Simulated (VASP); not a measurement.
# ZrC (Fm-3m) in VASP: further runs

ZrC is run at these levels: PBE; tasks: single point.

Program: VASP 6.6.1. These are calculated values, not measurements. Logs are shortened: lines on timing, memory, paths and dates and some standing lists are left out, and cuts for length are marked.

**1. The cell of the first run**

Symmetry: Fm-3m, No. 225, cubic system. Conventional cell: a = 4.512 Å, b = 4.512 Å, c = 4.512 Å, α = 90.00°, β = 90.00°, γ = 90.00°. Within 3.0 Å of Zr (site symmetry m-3m) lie 6 C at 2.26 Å. C (site symmetry m-3m) has 6 Zr at 2.26 Å within 3.0 Å.

**2. Single point, PBE (11.48 Å³/atom)**

File INCAR:

```
SYSTEM = ZrC
ALGO = Normal ; EDIFF = 1E-6
ENCUT = 600 ; GGA = PE
GGA_COMPAT = .False. ; ISIF = 2
ISMEAR = 0 ; LASPH = .True.
LCHARG = .True. ; LELF = .True.
LREAL = .False. ; LVHAR = .True.
LWAVE = .False. ; NBANDS = 15
NELM = 120 ; PREC = Accurate
SIGMA = 0.1
```

File KPOINTS:

```
k-points
0
Gamma
  16 16 16
  0 0 0
```

File POSCAR:

```
ZrC
1.0
    0.0000000000      2.2560902774      2.2560902774
    2.2560902774      0.0000000000      2.2560902774
    2.2560902774      2.2560902774      0.0000000000
Zr C
1 1
Direct
    0.5000000000      0.5000000000      0.5000000000
    0.0000000000      0.0000000000      0.0000000000
```

Potentials or basis: VASP PAW PBE potentials, release 64 (Zr_sv, C).

Launch:

```sh
> cat potpaw_PBE.64/Zr_sv/POTCAR potpaw_PBE.64/C/POTCAR > POTCAR
> mpirun -np 1 vasp_std > vasp.out
```

OUTCAR:

```text
SYSTEM = ZrC
   EDIFF = 1E-6
   ENCUT = 600
   GGA = PE
   ISIF = 2
   ISMEAR = 0
   LASPH = .True.
   LREAL = .False.
   NELM = 120
   PREC = Accurate

 ion  position               nearest neighbor table
   1  0.500  0.500  0.500-   2 2.26   2 2.26   2 2.26   2 2.26   2 2.26   2 2.26
   2  0.000  0.000  0.000-   1 2.26   1 2.26   1 2.26   1 2.26   1 2.26   1 2.26

  LATTYP: Found a face centered cubic cell.
 ALAT       =     4.5121805548

  Lattice vectors:

 A1 = (   0.0000000000,   2.2560902774,   2.2560902774)
 A2 = (   2.2560902774,   0.0000000000,   2.2560902774)
 A3 = (   2.2560902774,   2.2560902774,   0.0000000000)

Analysis of symmetry for initial positions (statically):
=====================================================================
 Subroutine PRICEL returns:
 Original cell was already a primitive cell.

 Routine SETGRP: Setting up the symmetry group for a
 face centered cubic supercell.

 Subroutine GETGRP returns: Found 48 space group operations
 (whereof 48 operations were pure point group operations)
 out of a pool of 48 trial point group operations.

The static configuration has the point symmetry O_h .

Analysis of symmetry for dynamics (positions and initial velocities):
=====================================================================
 Subroutine PRICEL returns:
 Original cell was already a primitive cell.

 Routine SETGRP: Setting up the symmetry group for a
 face centered cubic supercell.

 Subroutine GETGRP returns: Found 48 space group operations
 (whereof 48 operations were pure point group operations)
 out of a pool of 48 trial point group operations.

The dynamic configuration has the point symmetry O_h .

 Subroutine INISYM returns: Found 48 space group operations
 (whereof 48 operations are pure point group operations),
 and found     1 'primitive' translations

----------------------------------------------------------------------------------------

                                     Primitive cell

  volume of cell :      22.9667

  direct lattice vectors                    reciprocal lattice vectors
     0.000000000  2.256090277  2.256090277    -0.221622337  0.221622337  0.221622337
     2.256090277  0.000000000  2.256090277     0.221622337 -0.221622337  0.221622337
     2.256090277  2.256090277  0.000000000     0.221622337  0.221622337 -0.221622337

  length of vectors
     3.190593468  3.190593468  3.190593468     0.383861148  0.383861148  0.383861148

  position of ions in fractional coordinates (direct lattice)
     0.500000000  0.500000000  0.500000000
     0.000000000  0.000000000  0.000000000

  ion indices of the primitive-cell ions
   primitive index   ion index
                 1           1
                 2           2

----------------------------------------------------------------------------------------

 KPOINTS: k-points

Automatic generation of k-mesh.
 Grid dimensions read from file:
 generate k-points for:   16   16   16

 Generating k-lattice:

  Cartesian coordinates                     Fractional coordinates (reciprocal lattice)
    -0.013851396  0.013851396  0.013851396     0.062500000  0.000000000  0.000000000
     0.013851396 -0.013851396  0.013851396     0.000000000  0.062500000  0.000000000
     0.013851396  0.013851396 -0.013851396     0.000000000  0.000000000  0.062500000

  Length of vectors
     0.023991322  0.023991322  0.023991322

  Shift w.r.t. Gamma in fractional coordinates (k-lattice)
     0.000000000  0.000000000  0.000000000

 Subroutine IBZKPT returns following result:
 ===========================================

 Found    145 irreducible k-points:

 Following reciprocal coordinates:
            Coordinates               Weight
  0.000000  0.000000  0.000000      1.000000
  0.062500  0.000000  0.000000      8.000000
  0.125000  0.000000  0.000000      8.000000
  0.187500  0.000000  0.000000      8.000000
  0.250000  0.000000  0.000000      8.000000
  0.312500  0.000000  0.000000      8.000000
[... 16 lines left out ...]
 -0.125000  0.062500  0.000000     24.000000
 -0.062500  0.062500  0.000000     12.000000
 [... further k-points ...]
   k-points           NKPTS =    145   k-points in BZ     NKDIM =    145   number of bands    NBANDS=     15
   number of dos      NEDOS =    301   number of ions     NIONS =      2
   total plane-waves  NPLWV =  21952
   dimension x,y,z NGX =    28 NGY =   28 NGZ =   28
   dimension x,y,z NGXF=    56 NGYF=   56 NGZF=   56
   ions per type =               1   1
   NGX,Y,Z   is equivalent  to a cutoff of  14.59, 14.59, 14.59 a.u.
   NGXF,Y,Z  is equivalent  to a cutoff of  29.18, 29.18, 29.18 a.u.
 SYSTEM =  ZrC
   PREC   = accura    normal or accurate (medium, high low for compatibility)
   ISTART =      0    job   : 0-new  1-cont  2-samecut
   ICHARG =      2    charge: 1-file 2-atom 10-const
   ISPIN  =      1    spin polarized calculation?
   LNONCOLLINEAR =      F non collinear calculations
   LSORBIT =      F    spin-orbit coupling
   LASPH  =      T    aspherical Exc in radial PAW
   ENCUT  =  600.0 eV  44.10 Ry    6.64 a.u.   6.37  6.37  6.37*2*pi/ulx,y,z
   NELM   =    120;   NELMIN=  2; NELMDL= -5     # of ELM steps
   EDIFF  = 0.1E-05   stopping-criterion for ELM
   LREAL  =      F    real-space projection
   EDIFFG = 0.1E-04   stopping-criterion for IOM
   NSW    =      0    number of steps for IOM
   IBRION =     -1    ionic relax: 0-MD 1-quasi-New 2-CG
   NFREE  =      0    steps in history (QN), initial steepest desc. (CG)
   ISIF   =      2    stress and relaxation
   ISYM   =      2    0-nonsym 1-usesym 2-fastsym
   POTIM  = 0.5000    time-step for ionic-motion
   TEBEG  =    0.0;   TEEND  =   0.0 temperature during run
   PSTRESS=    0.0 pullay stress
   NELECT =      16.0000    total number of electrons
   NUPDOWN=      -1.0000    fix difference up-down
   EMIN   =  10.00;   EMAX   =-10.00  energy-range for DOS
   EFERMI =   0.00;   METHOD = LEGACY
   ISMEAR =     0;   SIGMA  =   0.10  broadening in eV -4-tet -1-fermi 0-gaus
   EFERMI_NEDOS =   21; number of points for ismear=-14 and -15
   IALGO  =     38    algorithm
   IMIX   =      4    mixing-type and parameters
     AMIX     =   0.40;   BMIX     =  1.00
     AMIX_MAG =   1.60;   BMIX_MAG =  1.00
  volume/ion in A,a.u.               =      11.48        77.49
  Fermi-wavevector in a.u.,A,eV,Ry     =   1.451270  2.742503 28.656399  2.106186
  Thomas-Fermi vector in A             =   2.568787
   LORBIT       =      0    0 simple, 1 ext, 2 COOP (PROOUT), +10 PAW based schemes
   GGA     = PE    functional components
   LHFCALC =     F    Hartree Fock is set to
   AEXX    =    0.0000 exact exchange contribution
   IVDW    =     0    specifies the selected vdW correction
   LEPSILON=     F    determine dielectric tensor
   LRPA    =     F    only Hartree local field effects (RPA)
 non-spin polarized calculation
 Gauss-broadening in eV      SIGMA  =   0.10
  energy-cutoff  :      600.00
  volume of cell :       22.97
 maximum number of plane-waves:       785
 NGX is ok and might be reduce to    28

 number of electron      16.0000000 magnetization

 Free energy of the ion-electron system (eV)
  ---------------------------------------------------
  ext. energy  EPLUGINS =         0.00000000
  ---------------------------------------------------
  free energy    TOTEN  =       -19.13340953 eV

  energy without entropy =      -19.13212755  energy(sigma->0) =      -19.13276854

 E-fermi :  11.0964     XC(G=0): -12.7517

 val. band max:       11.0804706301   @ k =   0.3750   0.3125   0.0000
 cond. band min:      11.2150460641   @ k =   0.2500   0.1875   0.0000
 fundamental gap:      0.1345754340
 Fermi energy:        11.0963584755

 k-point     1 :       0.0000    0.0000    0.0000
  band No.  band energies     occupation
      1     -36.5622      2.00000
      2     -14.1624      2.00000
      3     -14.1624      2.00000
      4     -14.1624      2.00000
      5      -0.6207      2.00000
      6      12.0518      0.00000
      7      12.0518      0.00000
      8      12.0518      0.00000
      9      12.2099      0.00000
     10      12.2099      0.00000
     11      12.2099      0.00000
     12      14.2612      0.00000
     13      14.2612      0.00000
     14      19.8666      0.00000
     15      21.7742      0.00000

 k-point     2 :       0.0625    0.0000    0.0000
  band No.  band energies     occupation
      1     -36.5556      2.00000
      2     -14.2185      2.00000
      3     -14.1668      2.00000
      4     -14.1668      2.00000
      5      -0.5101      2.00000
      6      11.2382      0.04488
      7      11.4482      0.00000
      8      11.4482      0.00000
      9      12.4548      0.00000
     10      12.4548      0.00000
     11      12.8190      0.00000
     12      14.8353      0.00000
     13      14.8353      0.00000
     14      20.0524      0.00000
     15      22.0658      0.00000

 k-point     3 :       0.1250    0.0000    0.0000
  band No.  band energies     occupation
      1     -36.5368      2.00000
      2     -14.3752      2.00000
      3     -14.1793      2.00000
      4     -14.1793      2.00000
      5      -0.1923      2.00000
      6      10.2212      2.00000
      7      10.5772      2.00000
      8      10.5772      2.00000
      9      12.7889      0.00000
     10      12.7889      0.00000
     11      13.3076      0.00000
     12      16.0083      0.00000
     13      16.0083      0.00000
     14      20.5373      0.00000
     15      22.8766      0.00000
[... 343 lines left out ...]
 k-point    23 :      -0.1250    0.0625    0.0000
  band No.  band energies     occupation
      1     -36.5230      2.00000
      2     -14.4649      2.00000
      3     -14.2287      2.00000
      4     -14.1706      2.00000
      5       0.0360      2.00000
      6       9.6546      2.00000
      7       9.9848      2.00000
      8      10.3476      2.00000
      9      12.6665      0.00000
     10      13.4018      0.00000
     11      13.7252      0.00000
     12      15.8458      0.00000
     13      17.2394      0.00000
     14      20.8965      0.00000
     15      23.4450      0.00000

 k-point    24 :      -0.0625    0.0625    0.0000
  band No.  band energies     occupation
      1     -36.5450      2.00000
      2     -14.2955      2.00000
      3     -14.1965      2.00000
      4     -14.1638      2.00000
      5      -0.3324      2.00000
      6      10.6141      2.00000
      7      10.8049      1.99996
      8      10.9738      1.91686
      9      12.3740      0.00000
     10      13.0968      0.00000
     11      13.1492      0.00000
     12      14.9800      0.00000
     13      15.9305      0.00000
     14      20.3511      0.00000
     15      22.5281      0.00000

 [... further k-points ...]

------------------------ aborting loop because EDIFF is reached ----------------------------------------

  FORCE on cell =-STRESS in cart. coord.  units (eV):
  Direction    XX          YY          ZZ          XY          YZ          ZX
  --------------------------------------------------------------------------------------
  -------------------------------------------------------------------------------------
  Total        5.2977506      5.2977506      5.2977506      0.0000000      0.0000000      0.0000000
  in kB      369.5750735    369.5750735    369.5750735      0.0000000      0.0000000      0.0000000
  external PRESSURE =     369.5750735 kB  Pullay stress =       0.0000000 kB

 VOLUME and BASIS-vectors are now :
 -----------------------------------------------------------------------------
  energy-cutoff  :      600.00
  volume of cell :       22.97
      direct lattice vectors                 reciprocal lattice vectors
     0.000000000  2.256090277  2.256090277    -0.221622337  0.221622337  0.221622337
     2.256090277  0.000000000  2.256090277     0.221622337 -0.221622337  0.221622337
     2.256090277  2.256090277  0.000000000     0.221622337  0.221622337 -0.221622337

 POSITION                                       TOTAL-FORCE (eV/Angst)
 -----------------------------------------------------------------------------------
      2.25609      2.25609      2.25609        -0.000000     -0.000000      0.000000
      0.00000      0.00000      0.00000         0.000000      0.000000     -0.000000
 -----------------------------------------------------------------------------------
    total drift:                                0.000000      0.000000      0.000000

  FREE ENERGIE OF THE ION-ELECTRON SYSTEM (eV)
  ---------------------------------------------------
  free  energy   TOTEN  =       -19.1334095305 eV

  energy  without entropy=      -19.1321275533  energy(sigma->0) =      -19.13276854
```

It took 92 s on 1 thread of Intel Xeon 8481C, shared host; peak memory 0.2 GiB.

What came out:

```
Free energy            : -19.1334 eV
Pressure               : 37.0 GPa
Band gap on the k mesh : zero (bands 8 and 9 overlap by 1.35 eV)
```

Caveat: the cell stands under pressure.

**3. Single point, PBE (14.35 Å³/atom)**

This run uses another cell than the first one, of 14.35 Å³/atom.

File INCAR:

```
SYSTEM = ZrC
ALGO     = Normal         ! electronic algorithm
EDIFF    = 1E-6           ! SCF threshold, eV
ENCUT    = 600            ! plane-wave cutoff, eV
GGA      = PE             ! functional
GGA_COMPAT= .False.      
ISIF     = 2              ! what is computed and relaxed
ISMEAR   = 0              ! smearing method
LASPH    = .True.         ! aspherical terms in the spheres
LCHARG   = .False.        ! write CHGCAR
LREAL    = .False.        ! projectors in reciprocal space
LWAVE    = .False.        ! write WAVECAR
NBANDS   = 15             ! bands
NELM     = 120            ! most SCF steps
PREC     = Accurate       ! precision mode
SIGMA    = 0.1            ! smearing width, eV
```

KPOINTS is that of step 2.

File POSCAR:

```
ZrC
1.0
    0.0000000000      2.4302995787      2.4302995787
    2.4302995787      0.0000000000      2.4302995787
    2.4302995787      2.4302995787      0.0000000000
Zr C
1 1
Direct
    0.5000000000      0.5000000000      0.5000000000
    0.0000000000      0.0000000000      0.0000000000
```

Potentials or basis: VASP PAW PBE potentials, release 64 (Zr_sv, C).

Launch:

```sh
> cat potpaw_PBE.64/Zr_sv/POTCAR potpaw_PBE.64/C/POTCAR > POTCAR
> mpirun -np 1 vasp_std > vasp.out
```

Wall time 63 s (1 thread of Intel Xeon 8481C, shared host); peak memory 0.21 GiB.

The run converged. Its results:

```yaml
Free_energy: -19.3137 eV
Pressure: -17.3 GPa
Band_gap_on_the_k_mesh: zero (bands 8 and 9 overlap by 1.26 eV)
```

Levels at points of the mesh, in eV from the Fermi level:
```tsv
k point	band 6	band 7	band 8	band 9	band 10	band 11
(0.00, 0.00, 0.00)	0.91	0.91	0.91	1.05	1.05	1.05
(0.50, 0.00, 0.00)	-4.91	-2.61	-2.61	3.98	3.98	4.72
(0.50, 0.50, 0.00)	-2.16	-1.46	-0.02	-0.02	3.93	4.97
```

Caveat: the cell stands under tension.

The gap in the log of VASP goes by the Fermi energy; the results here count the filled bands.